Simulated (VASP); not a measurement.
# Ga4AsP3 (P3m1) in VASP: notebook, part 2 of 2

VASP 6.6.1. The steps go on from the part before.

### 3 Single point, r2SCAN

POSCAR

```
Ga4AsP3
1.0
    3.8791059595      0.0000000000      0.0000000000
   -1.9395529798      3.3594043049      0.0000000000
    0.0000000000      0.0000000000     12.8007804358
P As Ga
3 1 4
Direct
    0.6666666667      0.3333333333     -0.0033836958
    0.6666666667      0.3333333333      0.5030265244
    0.3333333333      0.6666666667      0.7497448543
    0.3333333333      0.6666666667      0.2492323969
    0.6666666667      0.3333333333      0.8112019483
    0.6666666667      0.3333333333      0.3182382251
    0.3333333333      0.6666666667      0.5644023799
    0.3333333333      0.6666666667      0.0575373670
```

INCAR.step1

```
PREC = Accurate
ENCUT = 520
ISMEAR = 0
SIGMA = 0.01
LREAL = F
LASPH = T
NELM = 60
NBANDS = 46
GGA = PE
ALGO = Normal
EDIFF = 1E-4
LWAVE = T
LCHARG = F
```

INCAR.step2

```
PREC = Accurate
ENCUT = 520
EDIFF = 1E-6
ISMEAR = 0
SIGMA = 0.01
LREAL = F
LASPH = T
NELM = 60
ALGO = Normal
ISIF = 2
LWAVE = F
LCHARG = F
METAGGA = R2SCAN
LMIXTAU = T
NBANDS = 46
ISTART = 1
```

KPOINTS

```
regular mesh
0
Gamma
  12 12 2
```

Potentials or basis: VASP PAW PBE potentials, release 64 (P, As, Ga_d).

On the command line:

```sh
> cat potpaw_PBE.64/P/POTCAR potpaw_PBE.64/As/POTCAR potpaw_PBE.64/Ga_d/POTCAR > POTCAR
> cp INCAR.step1 INCAR
> mpirun -np 1 vasp_std > vasp.out
> cp INCAR.step2 INCAR
> mpirun -np 1 vasp_std > vasp.out
```

OUTCAR:

```text
PREC = Accurate
   ENCUT = 520
   EDIFF = 1E-6
   ISMEAR = 0
   LREAL = F
   LASPH = T
   NELM = 60
   ISIF = 2
   METAGGA = R2SCAN
   ISTART = 1

 ion  position               nearest neighbor table
   1  0.667  0.333  0.997-   8 2.37   8 2.37   8 2.37   5 2.37
   2  0.667  0.333  0.503-   6 2.37   7 2.37   7 2.37   7 2.37
   3  0.333  0.667  0.750-   7 2.37   5 2.37   5 2.37   5 2.37
   4  0.333  0.667  0.249-   6 2.41   6 2.41   6 2.41   8 2.45
   5  0.667  0.333  0.811-   1 2.37   3 2.37   3 2.37   3 2.37
   6  0.667  0.333  0.318-   2 2.37   4 2.41   4 2.41   4 2.41
   7  0.333  0.667  0.564-   3 2.37   2 2.37   2 2.37   2 2.37
   8  0.333  0.667  0.058-   1 2.37   1 2.37   1 2.37   4 2.45

  LATTYP: Found a hexagonal cell.
 ALAT       =     3.8791059595
 C/A-ratio  =     3.2999305947

  Lattice vectors:

 A1 = (   3.8791059595,   0.0000000000,   0.0000000000)
 A2 = (  -1.9395529798,   3.3594043049,   0.0000000000)
 A3 = (   0.0000000000,   0.0000000000,  12.8007804358)

Analysis of symmetry for initial positions (statically):
=====================================================================
 Subroutine PRICEL returns:
 Original cell was already a primitive cell.

 Routine SETGRP: Setting up the symmetry group for a
 hexagonal supercell.

 Subroutine GETGRP returns: Found  6 space group operations
 (whereof  6 operations were pure point group operations)
 out of a pool of 24 trial point group operations.

The static configuration has the point symmetry C_3v.

Analysis of symmetry for dynamics (positions and initial velocities):
=====================================================================
 Subroutine PRICEL returns:
 Original cell was already a primitive cell.

 Routine SETGRP: Setting up the symmetry group for a
 hexagonal supercell.

 Subroutine GETGRP returns: Found  6 space group operations
 (whereof  6 operations were pure point group operations)
 out of a pool of 24 trial point group operations.

The dynamic configuration has the point symmetry C_3v.

 Subroutine INISYM returns: Found  6 space group operations
 (whereof  6 operations are pure point group operations),
 and found     1 'primitive' translations

----------------------------------------------------------------------------------------

                                     Primitive cell

  volume of cell :     166.8132

  direct lattice vectors                    reciprocal lattice vectors
     3.879105959  0.000000000  0.000000000     0.257791360  0.148835911  0.000000000
    -1.939552980  3.359404305  0.000000000     0.000000000  0.297671822  0.000000000
     0.000000000  0.000000000 12.800780436     0.000000000  0.000000000  0.078120237

  length of vectors
     3.879105959  3.879105960 12.800780436     0.297671822  0.297671822  0.078120237

  position of ions in fractional coordinates (direct lattice)
     0.666666667  0.333333333  0.996616304
     0.666666667  0.333333333  0.503026524
     0.333333333  0.666666667  0.749744854
     0.333333333  0.666666667  0.249232397
     0.666666667  0.333333333  0.811201948
     0.666666667  0.333333333  0.318238225
     0.333333333  0.666666667  0.564402380
     0.333333333  0.666666667  0.057537367

  ion indices of the primitive-cell ions
   primitive index   ion index
                 1           1
[... 32 lines left out ...]
 Found     38 irreducible k-points:

 Following reciprocal coordinates:
            Coordinates               Weight
  0.000000  0.000000  0.000000      1.000000
  0.083333 -0.000000  0.000000      6.000000
  0.166667 -0.000000  0.000000      6.000000
  0.250000  0.000000  0.000000      6.000000
  0.333333  0.000000  0.000000      6.000000
  0.416667 -0.000000  0.000000      6.000000
[... 16 lines left out ...]
  0.250000  0.000000  0.500000      6.000000
  0.333333  0.000000  0.500000      6.000000
 [... further k-points ...]
   k-points           NKPTS =     38   k-points in BZ     NKDIM =     38   number of bands    NBANDS=     46
   number of dos      NEDOS =    301   number of ions     NIONS =      8
   total plane-waves  NPLWV =  86400
   dimension x,y,z NGX =    30 NGY =   30 NGZ =   96
   dimension x,y,z NGXF=    60 NGYF=   60 NGZF=  192
   ions per type =               3   1   4
   NGX,Y,Z   is equivalent  to a cutoff of  12.86, 12.86, 12.47 a.u.
   NGXF,Y,Z  is equivalent  to a cutoff of  25.71, 25.71, 24.94 a.u.
 SYSTEM =  unknown system
   PREC   = accura    normal or accurate (medium, high low for compatibility)
   ISTART =      1    job   : 0-new  1-cont  2-samecut
   ICHARG =      0    charge: 1-file 2-atom 10-const
   ISPIN  =      1    spin polarized calculation?
   LNONCOLLINEAR =      F non collinear calculations
   LSORBIT =      F    spin-orbit coupling
   LASPH  =      T    aspherical Exc in radial PAW
   ENCUT  =  520.0 eV  38.22 Ry    6.18 a.u.   7.21  7.21 23.80*2*pi/ulx,y,z
   NELM   =     60;   NELMIN=  2; NELMDL=  0     # of ELM steps
   EDIFF  = 0.1E-05   stopping-criterion for ELM
   LREAL  =      F    real-space projection
[... 7 lines left out ...]
   TEBEG  =    0.0;   TEEND  =   0.0 temperature during run
   PSTRESS=    0.0 pullay stress
   NELECT =      72.0000    total number of electrons
   NUPDOWN=      -1.0000    fix difference up-down
   EMIN   =  10.00;   EMAX   =-10.00  energy-range for DOS
   EFERMI =   0.00;   METHOD = LEGACY
   ISMEAR =     0;   SIGMA  =   0.01  broadening in eV -4-tet -1-fermi 0-gaus
   EFERMI_NEDOS =   21; number of points for ismear=-14 and -15
   IALGO  =     38    algorithm
   IMIX   =      4    mixing-type and parameters
     AMIX     =   0.40;   BMIX     =  1.00
     AMIX_MAG =   1.60;   BMIX_MAG =  1.00
  volume/ion in A,a.u.               =      20.85       140.71
  Fermi-wavevector in a.u.,A,eV,Ry     =   1.237207  2.337981 20.826166  1.530680
  Thomas-Fermi vector in A             =   2.371783
   LORBIT       =      0    0 simple, 1 ext, 2 COOP (PROOUT), +10 PAW based schemes
   METAGGA = R2SCAN    functional components
   LHFCALC =     F    Hartree Fock is set to
   AEXX    =    0.0000 exact exchange contribution
   IVDW    =     0    specifies the selected vdW correction
   LEPSILON=     F    determine dielectric tensor
   LRPA    =     F    only Hartree local field effects (RPA)
 non-spin polarized calculation
 Gauss-broadening in eV      SIGMA  =   0.01
  energy-cutoff  :      520.00
  volume of cell :      166.81
 maximum number of plane-waves:      4521
 NGX is ok and might be reduce to    30
   NGX = 15   NGY = 15   NGZ = 47

 number of electron      72.0000020 magnetization

 Free energy of the ion-electron system (eV)
  ---------------------------------------------------
  ext. energy  EPLUGINS =         0.00000000
  ---------------------------------------------------
  free energy    TOTEN  =       -91.30833463 eV

  energy without entropy =      -91.30833463  energy(sigma->0) =      -91.30833463

 E-fermi :   4.5424     XC(G=0): -10.4604

 val. band max:        4.4739772220   @ k =   0.0000   0.0000   0.0000
 cond. band min:       5.8624677760   @ k =   0.0000   0.0000   0.0000
 fundamental gap:      1.3884905541
 Fermi energy:         4.5423822092

 k-point     1 :       0.0000    0.0000    0.0000
  band No.  band energies     occupation
      1     -10.9424      2.00000
      2     -10.9089      2.00000
      3     -10.8754      2.00000
      4     -10.8613      2.00000
      5     -10.8613      2.00000
      6     -10.8440      2.00000
[... 1165 lines left out ...]
     45      10.0433      0.00000
     46      10.0615      0.00000

 [... further k-points ...]

------------------------ aborting loop because EDIFF is reached ----------------------------------------

  FORCE on cell =-STRESS in cart. coord.  units (eV):
  Direction    XX          YY          ZZ          XY          YZ          ZX
  --------------------------------------------------------------------------------------
  -------------------------------------------------------------------------------------
  Total       -0.0008923     -0.0008923     -0.0007525      0.0000000      0.0000000     -0.0000000
  in kB       -0.0085700     -0.0085700     -0.0072274      0.0000000      0.0000000     -0.0000000
  external PRESSURE =      -0.0081225 kB  Pullay stress =       0.0000000 kB

 VOLUME and BASIS-vectors are now :
 -----------------------------------------------------------------------------
  energy-cutoff  :      520.00
  volume of cell :      166.81
      direct lattice vectors                 reciprocal lattice vectors
     3.879105959  0.000000000  0.000000000     0.257791360  0.148835911  0.000000000
    -1.939552980  3.359404305  0.000000000     0.000000000  0.297671822  0.000000000
     0.000000000  0.000000000 12.800780436     0.000000000  0.000000000  0.078120237

 POSITION                                       TOTAL-FORCE (eV/Angst)
 -----------------------------------------------------------------------------------
      1.93955      1.11980     12.75747         0.000000      0.000000      0.000658
      1.93955      1.11980      6.43913         0.000000      0.000000      0.004583
     -0.00000      2.23960      9.59732         0.000000      0.000000      0.001592
     -0.00000      2.23960      3.19037         0.000000      0.000000     -0.001688
      1.93955      1.11980     10.38402        -0.000000      0.000000      0.016826
      1.93955      1.11980      4.07370        -0.000000     -0.000000      0.003879
     -0.00000      2.23960      7.22479         0.000000      0.000000     -0.007364
     -0.00000      2.23960      0.73652        -0.000000      0.000000     -0.018486
 -----------------------------------------------------------------------------------
    total drift:                                0.000004     -0.000001     -0.014710

  FREE ENERGIE OF THE ION-ELECTRON SYSTEM (eV)
  ---------------------------------------------------
  free  energy   TOTEN  =       -91.3083346269 eV

  energy  without entropy=      -91.3083346269  energy(sigma->0) =      -91.30833463
```

It took 28 min on 1 thread of Oxide Virtual Turin-like, shared host; peak memory 0.43 GiB.

Results:

| Item | Value |
| --- | --- |
| Free energy | -91.3083 eV |
| Pressure | 0.0 GPa |
| Largest force | 0.018 eV/Å |
| Band gap on the k mesh | 1.39 eV |

Forces on the atoms (eV/Å):
```
P    0.000  0.000  0.001
P    0.000  0.000  0.005
P    0.000  0.000  0.002
As   0.000  0.000 -0.002
Ga   0.000  0.000  0.017
Ga   0.000  0.000  0.004
Ga   0.000  0.000 -0.007
Ga   0.000  0.000 -0.018
```

Caveat: the PAW data sets were made with another functional, which shifts forces and pressure a little.
